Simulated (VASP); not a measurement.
Write the native input for VASP 6.6.1 that does the following.

* Task: relaxation of cell and atoms
* Functional: PBE
* Potentials or basis: VASP PAW PBE potentials, release 64 (Sc_sv, Si)
* Cutoff: 500 eV
* k mesh: 6 × 6 × 4
* Occupations: gaussian, width 0.1 eV
* Spin: no spin polarisation
* Dipole correction: no
* Further INCAR settings: ALGO = Normal; EDIFF = 1e-07; IBRION = 2; EDIFFG = -0.04; NSW = 60; ISIF = 3

The structure of ScSi2 lies in POSCAR:

```
ScSi2
1.0
    3.6599990000      0.0000000000      0.0000000000
   -1.8299990000      3.1696520000      0.0000000000
    0.0000000000      0.0000000000      3.8700000000
Sc Si
1 2
Direct
    0.0000000000      0.0000000000      0.0000000000
    0.3333330000      0.6666670000      0.5000000000
    0.6666670000      0.3333330000      0.5000000000
```

These files were run (other wordings do the same):

INCAR

```
PREC = Accurate ; ENCUT = 500
EDIFF = 1E-7 ; ISMEAR = 0
SIGMA = 0.1 ; LREAL = F
LASPH = T ; NELM = 120
ALGO = Normal ; ISIF = 3
LWAVE = F ; LCHARG = F
GGA = PE ; IBRION = 2
NSW = 60 ; EDIFFG = -0.04
GGA_COMPAT = F ; NELMIN = 4
```

KPOINTS

```
regular mesh
0
Gamma
  6 6 4
```

Potentials or basis: VASP PAW PBE potentials, release 64 (Sc_sv, Si).

Run with:

```console
$ cat potpaw_PBE.64/Sc_sv/POTCAR potpaw_PBE.64/Si/POTCAR > POTCAR
$ mpirun -np 1 vasp_std > vasp.out
```

Results of the run:

* Relaxed volume: 16.93 Å³/atom
* Relaxed cell: a = 4.020 Å, b = 4.020 Å, c = 3.628 Å, α = 90.00°, β = 90.00°, γ = 120.00°
* Space group after relaxing (to 0.1 Å): P6/mmm (No. 191)
* Energy gained by relaxing: 271.4 meV/atom
* Ionic steps: 12
* Pressure after relaxing: 0.1 GPa
* Band gap on the k mesh: zero (an odd number of electrons rules out a gap without spin polarisation)

Caveat: the k points lie up to 0.43 Å⁻¹ apart in the final cell, too coarse for converged energies and pressures of a metal; an odd number of electrons without spin polarisation forces a metal; a magnetic or distorted state may lie lower.

Wall time 120 s on 1 thread of AMD EPYC (Zen 3), with other jobs on the host, peak memory 0.13 GiB.
